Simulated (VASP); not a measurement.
# Al3GaAs4 (Pmm2) in VASP: single point with PBE

Aim: the single point of Al3GaAs4 with PBE.

Program: VASP 6.6.1. These are calculated values, not measurements. Logs are shortened: lines on timing, memory, paths and dates and some standing lists are left out, and cuts for length are marked.

### 1 The cell of the first run

Symmetry: Pmm2, No. 25, orthorhombic system. Conventional cell: a = 4.016 Å, b = 8.028 Å, c = 5.671 Å, α = 90.00°, β = 90.00°, γ = 90.00°. Within 3.2 Å of Al (site symmetry m) lie 4 As at 2.46 Å. Al (site symmetry mm2) has 4 As at 2.46 Å within 3.2 Å. As (site symmetry m) has 3 Al at 2.46 Å and 1 Ga at 2.46 Å within 3.2 Å. As (site symmetry mm2) has 4 Al at 2.46 Å within 3.2 Å. As (site symmetry mm2) has 2 Al at 2.46 Å and 2 Ga at 2.46 Å within 3.2 Å. Within 3.2 Å of Ga (site symmetry mm2) lie 4 As at 2.46 Å.

### 2 Single point, PBE

INCAR reads:

```
SYSTEM = Al3GaAs4
PREC = Accurate ; ENCUT = 520
EDIFF = 1E-6 ; ISMEAR = -1
SIGMA = 0.02 ; LREAL = .FALSE.
LASPH = .TRUE. ; NELM = 60
ALGO = Normal ; ISIF = 2
LWAVE = .FALSE. ; LCHARG = .FALSE.
GGA = PE ; NBANDS = 31
```

KPOINTS reads:

```
Automatic mesh
0
G
  6 4 4
  0 0 0
```

POSCAR reads:

```
Al3GaAs4
1.0
    4.0161484720      0.0000000000      0.0000000000
    0.0000000000      8.0282496333      0.0000000000
    0.0000000000      0.0000000000      5.6710988582
Al As Ga
3 4 1
Direct
    0.0000000000      0.7497988411      0.0000362120
    0.5000000000      0.0000000000      0.5005636556
    0.0000000000      0.2502011589      0.0000362120
    0.5000000000      0.7501811597      0.2495383796
    0.0000000000      0.0000000000      0.7503419566
    0.5000000000      0.2498188403      0.2495383796
    0.0000000000      0.5000000000      0.7502534569
    0.5000000000      0.5000000000      0.4996917477
```

Potentials or basis: VASP PAW PBE potentials, release 64 (Al, As, Ga_d).

Launch:

```
cat potpaw_PBE.64/Al/POTCAR potpaw_PBE.64/As/POTCAR potpaw_PBE.64/Ga_d/POTCAR > POTCAR
mpirun -np 1 vasp_std > vasp.out
```

OUTCAR:

```text
SYSTEM = Al3GaAs4
   PREC = Accurate
   ENCUT = 520
   EDIFF = 1E-6
   ISMEAR = -1
   LREAL = .FALSE.
   LASPH = .TRUE.
   NELM = 60
   ISIF = 2
   GGA = PE

 ion  position               nearest neighbor table
   1  0.000  0.750  0.000-   7 2.46   4 2.46   4 2.46   5 2.46
   2  0.500  0.000  0.501-   5 2.46   5 2.46   6 2.46   4 2.46
   3  0.000  0.250  0.000-   7 2.46   6 2.46   6 2.46   5 2.46
   4  0.500  0.750  0.250-   1 2.46   1 2.46   8 2.46   2 2.46
   5  0.000  0.000  0.750-   2 2.46   2 2.46   3 2.46   1 2.46
   6  0.500  0.250  0.250-   3 2.46   3 2.46   8 2.46   2 2.46
   7  0.000  0.500  0.750-   1 2.46   3 2.46   8 2.46   8 2.46
   8  0.500  0.500  0.500-   4 2.46   6 2.46   7 2.46   7 2.46

  LATTYP: Found a simple orthorhombic cell.
 ALAT       =     4.0161484720
 B/A-ratio  =     1.4120740052
 C/A-ratio  =     1.9989922408

  Lattice vectors:

 A1 = (  -4.0161484720,   0.0000000000,   0.0000000000)
 A2 = (   0.0000000000,   0.0000000000,   5.6710988582)
 A3 = (   0.0000000000,   8.0282496333,   0.0000000000)

Analysis of symmetry for initial positions (statically):
=====================================================================
 Subroutine PRICEL returns:
 Original cell was already a primitive cell.

 Routine SETGRP: Setting up the symmetry group for a
 simple orthorhombic supercell.

 Subroutine GETGRP returns: Found  4 space group operations
 (whereof  4 operations were pure point group operations)
 out of a pool of  8 trial point group operations.

The static configuration has the point symmetry C_2v.

Analysis of symmetry for dynamics (positions and initial velocities):
=====================================================================
 Subroutine PRICEL returns:
 Original cell was already a primitive cell.

 Routine SETGRP: Setting up the symmetry group for a
 simple orthorhombic supercell.

 Subroutine GETGRP returns: Found  4 space group operations
 (whereof  4 operations were pure point group operations)
 out of a pool of  8 trial point group operations.

The dynamic configuration has the point symmetry C_2v.

 Subroutine INISYM returns: Found  4 space group operations
 (whereof  4 operations are pure point group operations),
 and found     1 'primitive' translations

----------------------------------------------------------------------------------------

                                     Primitive cell

  volume of cell :     182.8512

  direct lattice vectors                    reciprocal lattice vectors
     4.016148472  0.000000000  0.000000000     0.248994779  0.000000000  0.000000000
     0.000000000  8.028249633  0.000000000     0.000000000  0.124560153  0.000000000
     0.000000000  0.000000000  5.671098858     0.000000000  0.000000000  0.176332669

  length of vectors
     4.016148472  8.028249633  5.671098858     0.248994779  0.124560153  0.176332669

  position of ions in fractional coordinates (direct lattice)
     0.000000000  0.749798841  0.000036212
     0.500000000  0.000000000  0.500563656
     0.000000000  0.250201159  0.000036212
     0.500000000  0.750181160  0.249538380
     0.000000000  0.000000000  0.750341957
     0.500000000  0.249818840  0.249538380
     0.000000000  0.500000000  0.750253457
     0.500000000  0.500000000  0.499691748

  ion indices of the primitive-cell ions
   primitive index   ion index
                 1           1
                 2           2
                 3           3
                 4           4
                 5           5
                 6           6
                 7           7
                 8           8

----------------------------------------------------------------------------------------

 KPOINTS: Automatic mesh

Automatic generation of k-mesh.
 Grid dimensions read from file:
 generate k-points for:    6    4    4

 Generating k-lattice:

  Cartesian coordinates                     Fractional coordinates (reciprocal lattice)
     0.041499130  0.000000000  0.000000000     0.166666667  0.000000000  0.000000000
     0.000000000  0.031140038  0.000000000     0.000000000  0.250000000  0.000000000
     0.000000000  0.000000000  0.044083167     0.000000000  0.000000000  0.250000000

  Length of vectors
     0.041499130  0.031140038  0.044083167

  Shift w.r.t. Gamma in fractional coordinates (k-lattice)
     0.000000000  0.000000000  0.000000000

 Subroutine IBZKPT returns following result:
 ===========================================

 Found     36 irreducible k-points:

 Following reciprocal coordinates:
            Coordinates               Weight
  0.000000  0.000000  0.000000      1.000000
  0.166667  0.000000  0.000000      2.000000
  0.333333  0.000000  0.000000      2.000000
  0.500000  0.000000  0.000000      1.000000
  0.000000  0.250000  0.000000      2.000000
  0.166667  0.250000  0.000000      4.000000
[... 16 lines left out ...]
  0.333333  0.500000  0.250000      4.000000
  0.500000  0.500000  0.250000      2.000000
 [... further k-points ...]
   k-points           NKPTS =     36   k-points in BZ     NKDIM =     36   number of bands    NBANDS=     31
   number of dos      NEDOS =    301   number of ions     NIONS =      8
   total plane-waves  NPLWV =  75600
   dimension x,y,z NGX =    30 NGY =   60 NGZ =   42
   dimension x,y,z NGXF=    60 NGYF=  120 NGZF=   84
   ions per type =               3   4   1
   NGX,Y,Z   is equivalent  to a cutoff of  12.42, 12.42, 12.31 a.u.
   NGXF,Y,Z  is equivalent  to a cutoff of  24.84, 24.85, 24.62 a.u.
 SYSTEM =  Al3GaAs4
   PREC   = accura    normal or accurate (medium, high low for compatibility)
   ISTART =      0    job   : 0-new  1-cont  2-samecut
   ICHARG =      2    charge: 1-file 2-atom 10-const
   ISPIN  =      1    spin polarized calculation?
   LNONCOLLINEAR =      F non collinear calculations
   LSORBIT =      F    spin-orbit coupling
   LASPH  =      T    aspherical Exc in radial PAW
   ENCUT  =  520.0 eV  38.22 Ry    6.18 a.u.   7.47 14.93 10.54*2*pi/ulx,y,z
   NELM   =     60;   NELMIN=  2; NELMDL= -5     # of ELM steps
   EDIFF  = 0.1E-05   stopping-criterion for ELM
   LREAL  =      F    real-space projection
   EDIFFG = 0.1E-04   stopping-criterion for IOM
   NSW    =      0    number of steps for IOM
   IBRION =     -1    ionic relax: 0-MD 1-quasi-New 2-CG
   NFREE  =      0    steps in history (QN), initial steepest desc. (CG)
   ISIF   =      2    stress and relaxation
   ISYM   =      2    0-nonsym 1-usesym 2-fastsym
   POTIM  = 0.5000    time-step for ionic-motion
   TEBEG  =    0.0;   TEEND  =   0.0 temperature during run
   PSTRESS=    0.0 pullay stress
   NELECT =      42.0000    total number of electrons
   NUPDOWN=      -1.0000    fix difference up-down
   EMIN   =  10.00;   EMAX   =-10.00  energy-range for DOS
   EFERMI =   0.00;   METHOD = LEGACY
   ISMEAR =    -1;   SIGMA  =   0.02  broadening in eV -4-tet -1-fermi 0-gaus
   EFERMI_NEDOS =   21; number of points for ismear=-14 and -15
   IALGO  =     38    algorithm
   IMIX   =      4    mixing-type and parameters
     AMIX     =   0.40;   BMIX     =  1.00
     AMIX_MAG =   1.60;   BMIX_MAG =  1.00
  volume/ion in A,a.u.               =      22.86       154.24
  Fermi-wavevector in a.u.,A,eV,Ry     =   1.002594  1.894629 13.676518  1.005196
  Thomas-Fermi vector in A             =   2.135092
   LORBIT       =      0    0 simple, 1 ext, 2 COOP (PROOUT), +10 PAW based schemes
   GGA     = PE    functional components
   LHFCALC =     F    Hartree Fock is set to
   AEXX    =    0.0000 exact exchange contribution
   IVDW    =     0    specifies the selected vdW correction
   LEPSILON=     F    determine dielectric tensor
   LRPA    =     F    only Hartree local field effects (RPA)
 non-spin polarized calculation
  energy-cutoff  :      520.00
  volume of cell :      182.85
 maximum number of plane-waves:      4966
 NGX is ok and might be reduce to    30
   NGX = 15   NGY = 29   NGZ = 21

 number of electron      42.0000011 magnetization

 Free energy of the ion-electron system (eV)
  ---------------------------------------------------
  ext. energy  EPLUGINS =         0.00000000
  ---------------------------------------------------
  free energy    TOTEN  =       -36.37173363 eV

  energy without entropy =      -36.37173363  energy(sigma->0) =      -36.37173363

 E-fermi :   4.2371     XC(G=0):  -9.1419

 val. band max:        3.8212578483   @ k =   0.0000   0.0000   0.0000
 cond. band min:       5.2739485887   @ k =   0.0000   0.0000   0.0000
 fundamental gap:      1.4526907404
 Fermi energy:         4.2370903543

 k-point     1 :       0.0000    0.0000    0.0000
  band No.  band energies     occupation
      1     -10.6995      2.00000
      2     -10.6771      2.00000
      3     -10.6455      2.00000
      4     -10.6022      2.00000
      5     -10.5916      2.00000
      6      -8.2132      2.00000
[... 23 lines left out ...]
     30       9.5399      0.00000
     31       9.5932      0.00000

 k-point     2 :       0.1667    0.0000    0.0000
  band No.  band energies     occupation
      1     -10.6963      2.00000
      2     -10.6761      2.00000
      3     -10.6507      2.00000
      4     -10.6006      2.00000
      5     -10.5942      2.00000
      6      -8.0248      2.00000
[... 23 lines left out ...]
     30       8.3524      0.00000
     31       8.7990      0.00000

 k-point     3 :       0.3333    0.0000    0.0000
  band No.  band energies     occupation
      1     -10.6980      2.00000
      2     -10.6740      2.00000
      3     -10.6533      2.00000
      4     -10.5994      2.00000
      5     -10.5966      2.00000
      6      -7.5035      2.00000
[... 703 lines left out ...]
     30       9.4567      0.00000
     31       9.4988      0.00000

 k-point    24 :       0.5000    0.5000    0.2500
  band No.  band energies     occupation
      1     -10.7037      2.00000
      2     -10.6740      2.00000
      3     -10.6508      2.00000
      4     -10.6019      2.00000
      5     -10.5937      2.00000
      6      -6.5677      2.00000
[... 23 lines left out ...]
     30       9.9978      0.00000
     31      10.0381      0.00000

 [... further k-points ...]

------------------------ aborting loop because EDIFF is reached ----------------------------------------

  FORCE on cell =-STRESS in cart. coord.  units (eV):
  Direction    XX          YY          ZZ          XY          YZ          ZX
  --------------------------------------------------------------------------------------
  -------------------------------------------------------------------------------------
  Total        2.6255551      2.5978995      2.5832327      0.0000000      0.0000000      0.0000000
  in kB       23.0056166     22.7632931     22.6347794      0.0000000      0.0000000      0.0000000
  external PRESSURE =      22.8012297 kB  Pullay stress =       0.0000000 kB

 VOLUME and BASIS-vectors are now :
 -----------------------------------------------------------------------------
  energy-cutoff  :      520.00
  volume of cell :      182.85
      direct lattice vectors                 reciprocal lattice vectors
     4.016148472  0.000000000  0.000000000     0.248994779  0.000000000  0.000000000
     0.000000000  8.028249633  0.000000000     0.000000000  0.124560153  0.000000000
     0.000000000  0.000000000  5.671098858     0.000000000  0.000000000  0.176332669

 POSITION                                       TOTAL-FORCE (eV/Angst)
 -----------------------------------------------------------------------------------
      0.00000      6.01957      0.00021         0.000000      0.004166      0.000904
      2.00807      0.00000      2.83875         0.000000      0.000000     -0.007922
      0.00000      2.00868      0.00021         0.000000     -0.004166      0.000904
      2.00807      6.02264      1.41516        -0.000000      0.047796     -0.029737
      0.00000      0.00000      4.25526         0.000000      0.000000     -0.000304
      2.00807      2.00561      1.41516        -0.000000     -0.047796     -0.029737
      0.00000      4.01412      4.25476         0.000000      0.000000      0.057736
      2.00807      4.01412      2.83380         0.000000      0.000000      0.008156
 -----------------------------------------------------------------------------------
    total drift:                                0.000000      0.000000      0.000016

  FREE ENERGIE OF THE ION-ELECTRON SYSTEM (eV)
  ---------------------------------------------------
  free  energy   TOTEN  =       -36.3717336348 eV

  energy  without entropy=      -36.3717336347  energy(sigma->0) =      -36.37173363
```

Run time: 2.4 min. Hardware: 1 thread of Intel Xeon Platinum 8559C (Emerald Rapids), shared host; peak memory 0.37 GiB.

Results:

| Property | Result |
| --- | --- |
| Free energy | -36.3717 eV |
| Pressure | 2.3 GPa |
| Largest force | 0.058 eV/Å |
| Band gap on the k mesh | 1.45 eV |

Forces in eV/Å, atoms in the order of the input:
```
Al   0.000  0.004  0.001
Al   0.000  0.000 -0.008
Al   0.000 -0.004  0.001
As   0.000  0.048 -0.030
As   0.000  0.000  0.000
As   0.000 -0.048 -0.030
As   0.000  0.000  0.058
Ga   0.000  0.000  0.008
```

Levels at points of the mesh, in eV from the valence-band top:
| k point | band 17 | band 18 | band 19 | band 20 | band 21 | band 22 | band 23 | band 24 | band 25 | band 26 |
| --- | --- | --- | --- | --- | --- | --- | --- | --- | --- | --- |
| (0.00, 0.00, 0.00) | -0.99 | -0.97 | -0.01 | 0.00 | 0.00 | 1.45 | 1.51 | 2.19 | 3.21 | 3.27 |
| (0.50, 0.00, 0.00) | -2.27 | -2.27 | -2.27 | -0.99 | -0.96 | 1.46 | 1.46 | 1.81 | 2.37 | 3.26 |
| (0.00, 0.50, 0.00) | -1.90 | -1.17 | -1.07 | -0.28 | -0.12 | 2.13 | 2.17 | 2.94 | 3.29 | 4.25 |
| (0.50, 0.50, 0.00) | -2.63 | -2.14 | -2.12 | -2.11 | -2.11 | 2.63 | 2.70 | 2.87 | 2.89 | 3.15 |
| (0.00, 0.00, 0.50) | -1.37 | -0.93 | -0.91 | -0.87 | -0.86 | 1.46 | 2.07 | 2.41 | 2.52 | 3.63 |
| (0.50, 0.00, 0.50) | -2.92 | -0.92 | -0.91 | -0.87 | -0.87 | 1.57 | 2.07 | 4.35 | 4.40 | 4.60 |
| (0.00, 0.50, 0.50) | -1.33 | -1.24 | -1.23 | -1.20 | -1.06 | 2.39 | 2.91 | 2.97 | 3.00 | 4.35 |
| (0.50, 0.50, 0.50) | -2.74 | -1.66 | -1.64 | -1.60 | -1.58 | 3.10 | 3.56 | 3.61 | 3.81 | 4.11 |
